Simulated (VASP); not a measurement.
# LiTmH4 (F-43m) in VASP: notebook, part 2 of 2

VASP 6.6.1. Earlier steps stand in the parts before.

## 3. Single point, PBE

This run uses another cell than the first one, of 8.29 Å³/atom, 0.997 times its volume.

The input, INCAR:

```
  ALGO = Normal
  EDIFF = 1E-6
  ENCUT = 750
  GGA = PE
  GGA_COMPAT = False
  ISIF = 2
  ISMEAR = 0
  LASPH = True
  LCHARG = True
  LELF = True
  LMAXMIX = 6
  LREAL = False
  LVHAR = True
  LWAVE = False
  NBANDS = 24
  NELM = 200
  PREC = Accurate
  SIGMA = 0.15
```

The input, KPOINTS:

```
k-points
0
Gamma
  3 3 3
```

The input, POSCAR:

```
LiTmH4
1.0
    0.0000000000      2.9187478119      2.9187478119
    2.9187478119      0.0000000000      2.9187478119
    2.9187478119      2.9187478119      0.0000000000
Li Tm H
1 1 4
Direct
    0.2500000000      0.2500000000      0.2500000000
    0.0000000000      0.0000000000      0.0000000000
    0.6250937897      0.6250937897      0.6250937897
    0.6250937897      0.6250937897      0.1247186308
    0.6250937897      0.1247186308      0.6250937897
    0.1247186308      0.6250937897      0.6250937897
```

Potentials or basis: VASP PAW PBE potentials, release 64 (Li_sv, Tm, H).

On the command line:

```console
> cat potpaw_PBE.64/Li_sv/POTCAR potpaw_PBE.64/Tm/POTCAR potpaw_PBE.64/H/POTCAR > POTCAR
> mpirun -np 1 vasp_std > vasp.out
```

OUTCAR:

```text
EDIFF = 1E-6
   ENCUT = 750
   GGA = PE
   ISIF = 2
   ISMEAR = 0
   LASPH = True
   LREAL = False
   NELM = 200
   PREC = Accurate

 ion  position               nearest neighbor table
   1  0.250  0.250  0.250-   2 2.53   2 2.53   2 2.53   2 2.53
   2  0.000  0.000  0.000-   1 2.53   1 2.53   1 2.53   1 2.53
   3  0.625  0.625  0.625-
   4  0.625  0.625  0.125-
   5  0.625  0.125  0.625-
   6  0.125  0.625  0.625-

  LATTYP: Found a face centered cubic cell.
 ALAT       =     5.8374956238

  Lattice vectors:

 A1 = (   0.0000000000,   2.9187478119,   2.9187478119)
 A2 = (   2.9187478119,   0.0000000000,   2.9187478119)
 A3 = (   2.9187478119,   2.9187478119,   0.0000000000)

Analysis of symmetry for initial positions (statically):
=====================================================================
 Subroutine PRICEL returns:
 Original cell was already a primitive cell.

 Routine SETGRP: Setting up the symmetry group for a
 face centered cubic supercell.

 Subroutine GETGRP returns: Found 24 space group operations
 (whereof 24 operations were pure point group operations)
 out of a pool of 48 trial point group operations.

The static configuration has the point symmetry T_d .

Analysis of symmetry for dynamics (positions and initial velocities):
=====================================================================
 Subroutine PRICEL returns:
 Original cell was already a primitive cell.

 Routine SETGRP: Setting up the symmetry group for a
 face centered cubic supercell.

 Subroutine GETGRP returns: Found 24 space group operations
[... 105 lines left out ...]
   ISMEAR =     0;   SIGMA  =   0.15  broadening in eV -4-tet -1-fermi 0-gaus
   EFERMI_NEDOS =   21; number of points for ismear=-14 and -15
   IALGO  =     38    algorithm
   IMIX   =      4    mixing-type and parameters
     AMIX     =   0.40;   BMIX     =  1.00
     AMIX_MAG =   1.60;   BMIX_MAG =  1.00
  volume/ion in A,a.u.               =       8.29        55.93
  Fermi-wavevector in a.u.,A,eV,Ry     =   1.383275  2.614012 26.034082  1.913451
  Thomas-Fermi vector in A             =   2.507889
   LORBIT       =      0    0 simple, 1 ext, 2 COOP (PROOUT), +10 PAW based schemes
   GGA     = PE    functional components
   LHFCALC =     F    Hartree Fock is set to
   AEXX    =    0.0000 exact exchange contribution
   IVDW    =     0    specifies the selected vdW correction
   LEPSILON=     F    determine dielectric tensor
   LRPA    =     F    only Hartree local field effects (RPA)
 non-spin polarized calculation
 Gauss-broadening in eV      SIGMA  =   0.15
  energy-cutoff  :      750.00
  volume of cell :       49.73
 maximum number of plane-waves:      2331
 NGX is ok and might be reduce to    40
   NGX = 19   NGY = 19   NGZ = 19

 number of electron      29.9999998 magnetization

 Free energy of the ion-electron system (eV)
  ---------------------------------------------------
  ext. energy  EPLUGINS =         0.00000000
  ---------------------------------------------------
  free energy    TOTEN  =       -17.05802091 eV

  energy without entropy =      -16.94391675  energy(sigma->0) =      -17.00096883

 E-fermi :   1.6377     XC(G=0): -10.3862

 val. band max:        1.5437866648   @ k =   0.3333   0.0000   0.0000
 cond. band min:       1.6404607525   @ k =   0.0000   0.0000   0.0000
 fundamental gap:      0.0966740877
 Fermi energy:         1.6377499649

 k-point     1 :       0.0000    0.0000    0.0000
  band No.  band energies     occupation
      1     -47.7882      2.00000
      2     -45.4110      2.00000
      3     -21.0491      2.00000
      4     -21.0491      2.00000
      5     -21.0491      2.00000
      6      -6.4240      2.00000
[... 97 lines left out ...]
     23      10.4708      0.00000
     24      11.3915      0.00000

------------------------ aborting loop because EDIFF is reached ----------------------------------------

  FORCE on cell =-STRESS in cart. coord.  units (eV):
  Direction    XX          YY          ZZ          XY          YZ          ZX
  --------------------------------------------------------------------------------------
  -------------------------------------------------------------------------------------
  Total        0.0603960      0.0603960      0.0603960      0.0000000     -0.0000000     -0.0000000
  in kB        1.9458026      1.9458026      1.9458026      0.0000000     -0.0000000     -0.0000000
  external PRESSURE =       1.9458026 kB  Pullay stress =       0.0000000 kB

 VOLUME and BASIS-vectors are now :
 -----------------------------------------------------------------------------
  energy-cutoff  :      750.00
  volume of cell :       49.73
      direct lattice vectors                 reciprocal lattice vectors
     0.000000000  2.918747812  2.918747812    -0.171306338  0.171306338  0.171306338
     2.918747812  0.000000000  2.918747812     0.171306338 -0.171306338  0.171306338
     2.918747812  2.918747812  0.000000000     0.171306338  0.171306338 -0.171306338

 POSITION                                       TOTAL-FORCE (eV/Angst)
 -----------------------------------------------------------------------------------
      1.45937      1.45937      1.45937        -0.000000     -0.000000      0.000000
      0.00000      0.00000      0.00000        -0.000000     -0.000000      0.000000
      3.64898      3.64898      3.64898         0.021032      0.021032      0.021032
      2.18851      2.18851      3.64898        -0.021032     -0.021032      0.021032
      2.18851      3.64898      2.18851        -0.021032      0.021032     -0.021032
      3.64898      2.18851      2.18851         0.021032     -0.021032     -0.021032
 -----------------------------------------------------------------------------------
    total drift:                                0.000000      0.000000     -0.000000

  FREE ENERGIE OF THE ION-ELECTRON SYSTEM (eV)
  ---------------------------------------------------
  free  energy   TOTEN  =       -17.0580209074 eV

  energy  without entropy=      -16.9439167463  energy(sigma->0) =      -17.00096883
```

OSZICAR:

```text
N       E                     dE             d eps       ncg     rms          rms(c)
DAV:   1     0.190696438940E+03    0.19070E+03   -0.13132E+04   288   0.936E+03
DAV:   2     0.144527449345E+02   -0.17624E+03   -0.15853E+03   288   0.898E+02
DAV:   3    -0.136005110647E+02   -0.28053E+02   -0.27434E+02   280   0.158E+02
[... 18 lines left out ...]
DAV:  22    -0.170581946884E+02    0.52613E-03   -0.11020E-03   368   0.731E-01    0.491E-01
DAV:  23    -0.170580158581E+02    0.17883E-03   -0.83365E-04   352   0.690E-01    0.718E-02
DAV:  24    -0.170580215175E+02   -0.56594E-05   -0.89160E-05   360   0.132E-01    0.776E-02
DAV:  25    -0.170580216597E+02   -0.14216E-06   -0.27721E-05   312   0.111E-01    0.855E-02
DAV:  26    -0.170580209074E+02    0.75221E-06   -0.14824E-06   144   0.298E-02
   1 F= -.17058021E+02 E0= -.17000969E+02  d E =-.114104E+00
```

stdout:

```text
POSCAR found type information on POSCAR LiTmH
 POSCAR found :  3 types and       6 ions
 scaLAPACK will be used
 LDA part: xc-table for (Slater+PW92), standard interpolation
 POSCAR, INCAR and KPOINTS ok, starting setup
 FFT: planning ... GRIDC
 FFT: planning ... GRID_SOFT
 FFT: planning ... GRID
 WAVECAR not read
 entering main loop
```

Run time: 47 s. Hardware: 1 thread of Intel Xeon Platinum 8488C (Sapphire Rapids), shared host; peak memory 0.25 GiB.

What came out:

```yaml
Free_energy: -17.0580 eV
Pressure: 0.2 GPa
Largest_force: 0.036 eV/Å
Band_gap_on_the_k_mesh: zero (band 15 reaches 1.89 eV, above the bottom of band 16 at 1.54 eV)
```

Forces on the atoms (eV/Å):
```
Li   0.000  0.000  0.000
Tm   0.000  0.000  0.000
H    0.021  0.021  0.021
H   -0.021 -0.021  0.021
H   -0.021  0.021 -0.021
H    0.021 -0.021 -0.021
```

Levels at points of the mesh, in eV from the Fermi level:
```tsv
k point	band 10	band 11	band 12	band 13	band 14	band 15	band 16	band 17	band 18	band 19
(0.00, 0.00, 0.00)	-0.33	-0.20	-0.20	-0.20	0.00	0.00	0.00	3.62	3.62	3.62
```

Caveat: the k points lie up to 0.62 Å⁻¹ apart; spin-orbit coupling is left out, which moves the levels of the heavy elements; without U or exact exchange the f levels are misplaced, which can close gaps and shift moments and volumes.

## 4. Single point, PBE

The input, INCAR:

```
SYSTEM = LiTmH4
PREC = Accurate ; ENCUT = 750
EDIFF = 1E-6 ; ISMEAR = 0
SIGMA = 0.15 ; LREAL = .False.
LASPH = .True. ; NELM = 200
ALGO = Normal ; ISIF = 2
LWAVE = .False. ; LCHARG = .False.
GGA = PE ; NBANDS = 24
GGA_COMPAT = .False. ; LMAXMIX = 6
```

The input, KPOINTS:

```
Automatic mesh
0
Gamma
  3 3 3
  0 0 0
```

The input, POSCAR:

```
LiTmH4
1.0
    0.0000000000      2.9196706626      2.9196706626
    2.9196706626      0.0000000000      2.9196706626
    2.9196706626      2.9196706626      0.0000000000
Li Tm H
1 1 4
Direct
    0.0000000000      0.0000000000      0.0000000000
    0.7500000000      0.7500000000      0.7500000000
    0.8694801612      0.3768399463      0.3768399463
    0.3768399463      0.3768399463      0.3768399463
    0.3768399463      0.8694801612      0.3768399463
    0.3768399463      0.3768399463      0.8694801612
```

On the command line:

```console
> cat potpaw_PBE.64/Li_sv/POTCAR potpaw_PBE.64/Tm/POTCAR potpaw_PBE.64/H/POTCAR > POTCAR
> mpirun -np 1 vasp_std > vasp.out
```

Run time: 39 s. Hardware: 1 thread of Intel Xeon Platinum 8488C (Sapphire Rapids), shared host; peak memory 0.25 GiB.

It converged, with:

- Free energy: -17.0590 eV
- Pressure: 0.3 GPa
- Largest force: 0.012 eV/Å
- Band gap on the k mesh: zero (band 15 reaches 1.88 eV, above the bottom of band 16 at 1.54 eV)

Forces in eV/Å, atoms in the order of the input:
```
Li   0.000  0.000  0.000
Tm   0.000  0.000  0.000
H   -0.007  0.007  0.007
H   -0.007 -0.007 -0.007
H    0.007 -0.007  0.007
H    0.007  0.007 -0.007
```

Levels at points of the mesh, in eV from the Fermi level:
```csv
k point,band 12,band 13,band 14,band 15,band 16,band 17,band 18,band 19
"(0.00, 0.00, 0.00)",-0.20,-0.20,-0.01,-0.01,-0.01,3.67,3.67,3.67
```

Caveat: the k points lie up to 0.62 Å⁻¹ apart; spin-orbit coupling is left out, which moves the levels of the heavy elements; without U or exact exchange the f levels are misplaced, which can close gaps and shift moments and volumes. Spin polarisation is off, so any magnetic state and its effect on volume and gap are missing.

## 5. The runs side by side

```csv
cell,gap on the mesh (eV),pressure (GPa),largest force (eV/Å)
"a = 4.131 Å, angles 60.0°, 6 atoms",none,0.2,0.01
"a = 4.128 Å, angles 60.0°, 6 atoms",none,0.2,0.04
"a = 4.129 Å, angles 60.0°, 6 atoms",none,0.3,0.01
```

Alike in all rows: task single point; level PBE; potentials or basis VASP PAW PBE potentials, release 64 (Li_sv, Tm, H); no spin polarisation; k mesh 3 × 3 × 3; cutoff (eV) 750; smearing gaussian 0.15 eV.

Caveats: all runs use coarse meshes; spin-orbit coupling is left out, which moves the levels of the heavy elements; without U or exact exchange the f levels are misplaced, which can close gaps and shift moments and volumes.

Absolute energies hang on the potentials; compare differences alone.
